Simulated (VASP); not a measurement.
A run of VASP 6.6.1 is set up as follows.

POSCAR

```
Ta4N5
1.0
   -3.4362702628      3.4362702628      2.1374763015
    3.4362702628     -3.4362702628      2.1374763015
    3.4362702628      3.4362702628     -2.1374763015
Ta N
4 5
Direct
    0.7828247200      0.6054217400      0.3882464600
    0.3945782600      0.7828247200      0.1774029700
    0.6054217500      0.2171752800      0.8225970300
    0.2171752800      0.3945782500      0.6117535400
    0.5000000000      0.5000000000      0.0000000000
    0.9084665700      0.3090394800      0.2175060500
    0.6909605200      0.9084665700      0.5994270900
    0.3090394800      0.0915334300      0.4005729100
    0.0915334300      0.6909605200      0.7824939500
```

Contents of INCAR.step1:

```
SYSTEM = Ta4N5
PREC = Accurate ; ENCUT = 600
ISMEAR = 0 ; SIGMA = 0.1
LREAL = .False. ; LASPH = .True.
NELM = 80 ; GGA = PE
ALGO = Normal ; EDIFF = 1E-4
LWAVE = .True. ; LCHARG = .False.
KPAR = 4
```

File INCAR.step2:

```
SYSTEM = Ta4N5
PREC = Accurate ; ENCUT = 600
EDIFF = 1E-7 ; ISMEAR = 0
SIGMA = 0.1 ; LREAL = .False.
LASPH = .True. ; NELM = 80
ALGO = Normal ; ISIF = 3
LWAVE = .False. ; LCHARG = .False.
METAGGA = R2SCAN ; LMIXTAU = .True.
IBRION = 2 ; NSW = 100
EDIFFG = -0.005 ; ISTART = 1
KPAR = 4
```

The input KPOINTS:

```
regular mesh
0
Gamma
  10 10 10
  0 0 0
```

Potentials or basis: VASP PAW PBE potentials, release 64 (Ta_pv, N).

Command:

```bash
$ cat potpaw_PBE.64/Ta_pv/POTCAR potpaw_PBE.64/N/POTCAR > POTCAR
$ cp INCAR.step1 INCAR
$ mpirun -np 4 vasp_std > vasp.out
$ cp INCAR.step2 INCAR
$ mpirun -np 4 vasp_std > vasp.out
```

Problem. Predict the relaxed cell.

Solution. a = 5.311 Å, b = 5.311 Å, c = 5.311 Å, α = 99.30°, β = 99.30°, γ = 132.60°.

Problem. What does it give for the space group after relaxing (to 0.1 Å)?

Solution. I4/m (No. 87).

Problem. What does it give for the relaxed volume?

Solution. 11.22 Å³/atom.

The path:
```csv
step,energy change (eV),largest force (eV/Å),pressure (GPa),volume (Å³)
1,0.0000,0.0553,0.10,100.96
2,0.0001,0.0672,-0.29,101.05
3,-0.0009,0.0326,-0.10,101.00
4,-0.0010,0.0146,0.17,100.92
5,-0.0011,0.0108,0.09,100.95
6,-0.0011,0.0113,-0.14,101.01
7,-0.0011,0.0066,-0.02,100.98
8,-0.0011,0.0029,-0.01,100.97
```

Caveat: the PAW data sets were made with another functional, which shifts forces and pressure a little; an odd number of electrons without spin polarisation forces a metal; a magnetic or distorted state may lie lower.

Time and hardware: the r2SCAN cell relaxation behind this (9 atoms in its input) took 72 min of wall time on 4 MPI ranks of Intel Xeon Platinum 8488C (Sapphire Rapids). The host was shared, so the time is rough.
